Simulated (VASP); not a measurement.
# O2 in VASP: a series of runs

Runs on O2. Level: LDA. Tasks: single point, relaxation of the atoms.

All numbers are computed with VASP 6.6.1; they aren't measurements. Logs are shortened: lines on timing, memory, paths and dates and some standing lists are left out, and cuts for length are marked.

## (1) The cell of the first run

The cell holds a molecule in a box, 2 atoms: a = 9.000 Å, b = 9.500 Å, c = 10.000 Å, α = 90.00°, β = 90.00°, γ = 90.00°.

## (2) Single point, LDA, collinear spin, ferromagnetic start

Input file INCAR:

```
PREC = Accurate
ENCUT = 520
EDIFF = 1E-7
ISMEAR = 1
SIGMA = 0.05
LREAL = False
LASPH = True
NELM = 150
ALGO = Normal
ISIF = 2
LWAVE = False
LCHARG = False
ISPIN = 2
MAGMOM = 1 1
LORBIT = 11
GGA = CA
NBANDS = 17
```

Input file KPOINTS:

```
regular mesh
0
Gamma
  1 1 1
```

Input file POSCAR:

```
O
1.0
    9.0000000000      0.0000000000      0.0000000000
    0.0000000000      9.5000000000      0.0000000000
    0.0000000000      0.0000000000     10.0000000000
O
2
Direct
    0.5000000000      0.5000000000      0.4400143792
    0.5000000000      0.5000000000      0.5599856208
```

Potentials or basis: VASP PAW LDA potentials, release 64 (O).

Run with:

```console
$ cat potpaw_LDA.64/O/POTCAR > POTCAR
$ mpirun -np 1 vasp_gam > vasp.out
```

OUTCAR:

```text
PREC = Accurate
   ENCUT = 520
   EDIFF = 1E-7
   ISMEAR = 1
   LREAL = False
   LASPH = True
   NELM = 150
   ISIF = 2
   ISPIN = 2
   LORBIT = 11
   GGA = CA

 ion  position               nearest neighbor table
   1  0.500  0.500  0.440-   2 1.20
   2  0.500  0.500  0.560-   1 1.20

  LATTYP: Found a simple orthorhombic cell.
 ALAT       =     9.0000000000
 B/A-ratio  =     1.0555555556
 C/A-ratio  =     1.1111111111

  Lattice vectors:

 A1 = (   9.0000000000,   0.0000000000,   0.0000000000)
 A2 = (   0.0000000000,   9.5000000000,   0.0000000000)
 A3 = (   0.0000000000,   0.0000000000,  10.0000000000)

Analysis of symmetry for initial positions (statically):
=====================================================================
 Subroutine PRICEL returns:
 Original cell was already a primitive cell.

 Routine SETGRP: Setting up the symmetry group for a
 simple orthorhombic supercell.

 Subroutine GETGRP returns: Found  8 space group operations
 (whereof  8 operations were pure point group operations)
 out of a pool of  8 trial point group operations.

The static configuration has the point symmetry D_2h.

Analysis of symmetry for dynamics (positions and initial velocities):
=====================================================================
 Subroutine PRICEL returns:
 Original cell was already a primitive cell.

 Routine SETGRP: Setting up the symmetry group for a
 simple orthorhombic supercell.

 Subroutine GETGRP returns: Found  8 space group operations
 (whereof  8 operations were pure point group operations)
 out of a pool of  8 trial point group operations.

The dynamic configuration has the point symmetry D_2h.

Analysis of structural, dynamic, and magnetic symmetry:
=====================================================================
 Subroutine PRICEL returns:
 Original cell was already a primitive cell.

 Routine SETGRP: Setting up the symmetry group for a
 simple orthorhombic supercell.

 Subroutine GETGRP returns: Found  8 space group operations
 (whereof  8 operations were pure point group operations)
 out of a pool of  8 trial point group operations.

The overall configuration has the point symmetry D_2h.

 Subroutine INISYM returns: Found  8 space group operations
 (whereof  8 operations are pure point group operations),
 and found     1 'primitive' translations

----------------------------------------------------------------------------------------

                                     Primitive cell

  volume of cell :     855.0000

  direct lattice vectors                    reciprocal lattice vectors
     9.000000000  0.000000000  0.000000000     0.111111111  0.000000000  0.000000000
     0.000000000  9.500000000  0.000000000     0.000000000  0.105263158  0.000000000
     0.000000000  0.000000000 10.000000000     0.000000000  0.000000000  0.100000000

  length of vectors
     9.000000000  9.500000000 10.000000000     0.111111111  0.105263158  0.100000000

  position of ions in fractional coordinates (direct lattice)
     0.500000000  0.500000000  0.440014379
     0.500000000  0.500000000  0.559985621

  ion indices of the primitive-cell ions
   primitive index   ion index
                 1           1
                 2           2

----------------------------------------------------------------------------------------

 KPOINTS: regular mesh

Automatic generation of k-mesh.
 Grid dimensions read from file:
 generate k-points for:    1    1    1

 Generating k-lattice:

  Cartesian coordinates                     Fractional coordinates (reciprocal lattice)
     0.111111111  0.000000000  0.000000000     1.000000000  0.000000000  0.000000000
     0.000000000  0.105263158  0.000000000     0.000000000  1.000000000  0.000000000
     0.000000000  0.000000000  0.100000000     0.000000000  0.000000000  1.000000000

  Length of vectors
     0.111111111  0.105263158  0.100000000

  Shift w.r.t. Gamma in fractional coordinates (k-lattice)
     0.000000000  0.000000000  0.000000000

 Subroutine IBZKPT returns following result:
 ===========================================

 Found      1 irreducible k-points:

 Following reciprocal coordinates:
            Coordinates               Weight
  0.000000  0.000000  0.000000      1.000000
   k-points           NKPTS =      1   k-points in BZ     NKDIM =      1   number of bands    NBANDS=     17
   number of dos      NEDOS =    301   number of ions     NIONS =      2
   total plane-waves  NPLWV = 403200
   dimension x,y,z NGX =    70 NGY =   72 NGZ =   80
   dimension x,y,z NGXF=   140 NGYF=  144 NGZF=  160
   ions per type =               2
   NGX,Y,Z   is equivalent  to a cutoff of  12.93, 12.60, 13.30 a.u.
   NGXF,Y,Z  is equivalent  to a cutoff of  25.86, 25.20, 26.60 a.u.
 SYSTEM =  unknown system
   PREC   = accura    normal or accurate (medium, high low for compatibility)
   ISTART =      0    job   : 0-new  1-cont  2-samecut
   ICHARG =      2    charge: 1-file 2-atom 10-const
   ISPIN  =      2    spin polarized calculation?
   LNONCOLLINEAR =      F non collinear calculations
   LSORBIT =      F    spin-orbit coupling
   LASPH  =      T    aspherical Exc in radial PAW
   ENCUT  =  520.0 eV  38.22 Ry    6.18 a.u.  16.73 17.66 18.59*2*pi/ulx,y,z
   NELM   =    150;   NELMIN=  2; NELMDL= -5     # of ELM steps
   EDIFF  = 0.1E-06   stopping-criterion for ELM
   LREAL  =      F    real-space projection
   EDIFFG = 0.1E-05   stopping-criterion for IOM
   NSW    =      0    number of steps for IOM
   IBRION =     -1    ionic relax: 0-MD 1-quasi-New 2-CG
   NFREE  =      0    steps in history (QN), initial steepest desc. (CG)
   ISIF   =      2    stress and relaxation
   ISYM   =      2    0-nonsym 1-usesym 2-fastsym
   POTIM  = 0.5000    time-step for ionic-motion
   TEBEG  =    0.0;   TEEND  =   0.0 temperature during run
   PSTRESS=    0.0 pullay stress
   NELECT =      12.0000    total number of electrons
   NUPDOWN=      -1.0000    fix difference up-down
   EMIN   =  10.00;   EMAX   =-10.00  energy-range for DOS
   EFERMI =   0.00;   METHOD = LEGACY
   ISMEAR =     1;   SIGMA  =   0.05  broadening in eV -4-tet -1-fermi 0-gaus
   EFERMI_NEDOS =   21; number of points for ismear=-14 and -15
   IALGO  =     38    algorithm
   IMIX   =      4    mixing-type and parameters
     AMIX     =   0.40;   BMIX     =  1.00
     AMIX_MAG =   1.60;   BMIX_MAG =  1.00
  volume/ion in A,a.u.               =     427.50      2884.91
  Fermi-wavevector in a.u.,A,eV,Ry     =   0.394893  0.746240  2.121703  0.155941
  Thomas-Fermi vector in A             =   1.339966
   LORBIT       =     11    0 simple, 1 ext, 2 COOP (PROOUT), +10 PAW based schemes
   GGA     = CA    functional components
   LHFCALC =     F    Hartree Fock is set to
   AEXX    =    0.0000 exact exchange contribution
   IVDW    =     0    specifies the selected vdW correction
   LEPSILON=     F    determine dielectric tensor
   LRPA    =     F    only Hartree local field effects (RPA)
 spin polarized calculation
 Methfessel and Paxton  Order N= 1 SIGMA  =   0.05
  energy-cutoff  :      520.00
  volume of cell :      855.00
 maximum number of plane-waves:     11510
 NGX is ok and might be reduce to    70

 number of electron      12.0000002 magnetization       2.0000000

 Free energy of the ion-electron system (eV)
  ---------------------------------------------------
  ext. energy  EPLUGINS =         0.00000000
  ---------------------------------------------------
  free energy    TOTEN  =       -10.45461145 eV

  energy without entropy =      -10.45751041  energy(sigma->0) =      -10.45557777

 E-fermi :  -6.6348     XC(G=0):  -0.6178

 val. band max:       -6.6768979978   @ k =   0.0000   0.0000   0.0000
 cond. band min:      -4.7118113991   @ k =   0.0000   0.0000   0.0000
 fundamental gap:      1.9650865987
 Fermi energy:        -6.6348092053

 spin component 1

 k-point     1 :       0.0000    0.0000    0.0000
  band No.  band energies     occupation
      1     -33.1529      1.00000
      2     -20.0279      1.00000
      3     -13.6474      1.00000
      4     -13.6474      1.00000
      5     -13.6304      1.00000
      6      -6.6769      1.00002
[... 9 lines left out ...]
     16       2.8933      0.00000
     17       2.9055      0.00000
 Fermi energy:        -6.6348092053

 spin component 2

 k-point     1 :       0.0000    0.0000    0.0000
  band No.  band energies     occupation
      1     -31.9356      1.00000
      2     -18.4082      1.00000
      3     -12.5343      1.00000
      4     -12.0018      1.00000
      5     -12.0018      1.00000
      6      -4.7118      0.00000
[... 9 lines left out ...]
     16       2.9450      0.00000
     17       2.9498      0.00000

------------------------ aborting loop because EDIFF is reached ----------------------------------------

  FORCE on cell =-STRESS in cart. coord.  units (eV):
  Direction    XX          YY          ZZ          XY          YZ          ZX
  --------------------------------------------------------------------------------------
  -------------------------------------------------------------------------------------
  Total       -0.0684462     -0.0683562      2.0713570     -0.0000000      0.0000000      0.0000000
  in kB       -0.1282607     -0.1280920      3.8814986     -0.0000000      0.0000000      0.0000000
  external PRESSURE =       1.2083820 kB  Pullay stress =       0.0000000 kB

 VOLUME and BASIS-vectors are now :
 -----------------------------------------------------------------------------
  energy-cutoff  :      520.00
  volume of cell :      855.00
      direct lattice vectors                 reciprocal lattice vectors
     9.000000000  0.000000000  0.000000000     0.111111111  0.000000000  0.000000000
     0.000000000  9.500000000  0.000000000     0.000000000  0.105263158  0.000000000
     0.000000000  0.000000000 10.000000000     0.000000000  0.000000000  0.100000000

 POSITION                                       TOTAL-FORCE (eV/Angst)
 -----------------------------------------------------------------------------------
      4.50000      4.75000      4.40014         0.000000      0.000000     -1.795025
      4.50000      4.75000      5.59986         0.000000      0.000000      1.795025
 -----------------------------------------------------------------------------------
    total drift:                                0.000000      0.000000      0.000000

  FREE ENERGIE OF THE ION-ELECTRON SYSTEM (eV)
  ---------------------------------------------------
  free  energy   TOTEN  =       -10.4546114543 eV

  energy  without entropy=      -10.4575104071  energy(sigma->0) =      -10.45557777

 total charge

# of ion       s       p       d       tot
------------------------------------------
    1        1.602   3.322   0.000   4.924
    2        1.602   3.322   0.000   4.924
--------------------------------------------------
tot          3.205   6.643   0.000   9.848

 magnetization (x)

# of ion       s       p       d       tot
------------------------------------------
    1        0.008   0.795   0.000   0.803
    2        0.008   0.795   0.000   0.803
--------------------------------------------------
tot          0.016   1.590   0.000   1.606
```

Run time: 39 s. Hardware: 1 thread of Intel Xeon 6975P-C (Granite Rapids), shared host; peak memory 0.64 GiB.

What came out:

* Free energy: -10.4546 eV
* Largest force: 1.795 eV/Å
* Gap between the frontier levels: 1.97 eV
* Net moment: 2.00 μB per cell
* Site moments: O +0.80 μB
* Valence electrons inside the program's atomic spheres: O 4.92

Forces in eV/Å, atoms in the order of the input:
```
O    0.000  0.000 -1.795
O    0.000  0.000  1.795
```

Caveat: the standard files for N, O and F lose accuracy on very short bonds.

## (3) Relaxation of the atoms, LDA, collinear spin, ferromagnetic start

Input file INCAR:

```
  PREC = Accurate
  ENCUT = 520
  EDIFF = 1E-6
  ISMEAR = 1
  SIGMA = 0.05
  LREAL = F
  LASPH = T
  NELM = 150
  ALGO = Normal
  ISIF = 2
  LWAVE = F
  LCHARG = F
  ISPIN = 2
  MAGMOM = 1 1
  LORBIT = 11
  IBRION = 2
  NSW = 80
  EDIFFG = -0.03
```

Input file KPOINTS:

```
Automatic mesh
0
Gamma
  1 1 1
```

Input file POSCAR:

```
O
1.0
    9.0000000000      0.0000000000      0.0000000000
    0.0000000000      9.5000000000      0.0000000000
    0.0000000000      0.0000000000     10.0000000000
O
2
Direct
    0.5000000000      0.5000000000      0.4385000000
    0.5000000000      0.5000000000      0.5615000000
```

Potentials or basis: VASP PAW LDA potentials, release 64 (O).

Run with:

```console
$ cat potpaw_LDA.64/O/POTCAR > POTCAR
$ mpirun -np 1 vasp_gam > vasp.out
```

Wall time 63 s (1 thread of Intel Xeon 6975P-C (Granite Rapids), shared host); peak memory 0.64 GiB.

It converged, with:

```yaml
Free_energy: -10.4732 eV
Energy_gained_by_relaxing: 1.5 meV/atom
Ionic_steps: 3
Largest_force_after_relaxing: 0.009 eV/Å
Gap_between_the_frontier_levels: 1.97 eV
Net_moment: 2.00 μB per cell
Site_moments: O +0.81 μB
Valence_electrons_inside_the_program's_atomic_spheres: O 4.89
```

Forces in eV/Å, atoms in the order of the input:
```
O    0.000  0.000 -0.009
O    0.000  0.000  0.009
```

The path:
| step | energy change (eV) | largest force (eV/Å) | pressure (GPa) |
| --- | --- | --- | --- |
| 1 | 0.0000 | 0.6764 | -0.06 |
| 2 | 0.1391 | 5.4266 | 0.38 |
| 3 | -0.0031 | 0.0087 | -0.01 |

Final structure:
```yaml
crystal:
  lattice:
    - [9.00000, 0.00000, 0.00000]
    - [0.00000, 9.50000, 0.00000]
    - [0.00000, 0.00000, 10.00000]
  atoms:
    - { symbol: O, position: [0.50000, 0.50000, 0.43896] }
    - { symbol: O, position: [0.50000, 0.50000, 0.56104] }
```

Levels at points of the mesh, in eV from the valence-band top:
Spin up:
```csv
k point,band 4,band 5,band 6,band 7,band 8,band 9,band 10,band 11
"(0.00, 0.00, 0.00)",-6.61,-6.61,0.00,0.00,6.61,7.80,8.10,8.18
```
Spin down:
```csv
k point,band 2,band 3,band 4,band 5,band 6,band 7,band 8,band 9
"(0.00, 0.00, 0.00)",-11.73,-5.65,-4.96,-4.96,1.97,1.97,6.65,7.94
```

Caveat: the standard files for N, O and F lose accuracy on very short bonds.
